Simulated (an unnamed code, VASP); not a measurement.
SiS3 in VASP and in the unnamed code

INCAR

```
PREC = Accurate
ENCUT = 500
EDIFF = 1E-6
ISMEAR = 0
SIGMA = 0.1
LREAL = False
LASPH = True
NELM = 120
ALGO = Normal
ISIF = 2
LWAVE = False
LCHARG = True
GGA = PE
LELF = True
LVHAR = True
NBANDS = 19
GGA_COMPAT = False
```

File KPOINTS:

```
Automatic mesh
0
Gamma
  4 4 4
```

POSCAR

```
SiS3
1.0
    0.0000000000      3.5454724986      3.5454724986
    3.5454724986      0.0000000000      3.5454724986
    3.5454724986      3.5454724986      0.0000000000
Si S
1 3
Direct
    0.0000000000      0.0000000000      0.0000000000
    0.5000000000      0.5000000000      0.5000000000
    0.2500000000      0.2500000000      0.2500000000
    0.7500000000      0.7500000000      0.7500000000
```

Input for the unnamed code:

```yaml
crystal:
  lattice:
    - [0.0, 3.5454724986, 3.5454724986]
    - [3.5454724986, 0.0, 3.5454724986]
    - [3.5454724986, 3.5454724986, 0.0]
  atoms:
    - { symbol: Si, position: [0.0, 0.0, 0.0] }
    - { symbol: S, position: [0.5, 0.5, 0.5] }
    - { symbol: S, position: [0.25, 0.25, 0.25] }
    - { symbol: S, position: [0.75, 0.75, 0.75] }
basis:
  ecutwfc: 420
kpoints:
  mp_grid: { grid: [4, 4, 4] }
hamiltonian:
  xc: pbe
scf:
  occupations: { method: gaussian, width: 0.1 }
  lower_state_search: "off"
output:
  forces: true
  stress: true
  eigenvalues: true
```

Alike in both runs: task single point; functional PBE; k mesh 4 × 4 × 4; occupations gaussian, width 0.1 eV; no spin polarisation.

|  | VASP | unnamed code |
| --- | --- | --- |
| version | VASP 6.6.1 | unnamed code |
| potentials or method | VASP PAW PBE potentials, release 64 (Si, S), cutoff 500 eV | scalar-relativistic, plane waves, PAW |
| valence electrons in the cell | 22 | 22 |

|  | VASP | unnamed code | unnamed code less VASP |
| --- | --- | --- | --- |
| gap on the k mesh at the Fermi level (eV) | none | none | - |
| pressure (GPa) | -12.3 | -12.3 | +0.05 |

A gap of «none» marks a metal or a gap that the smearing closes. The functional is the same, so the differences come from potentials, cutoffs and numerics.

The k mesh is coarse, so the values compare programs but aren't converged.
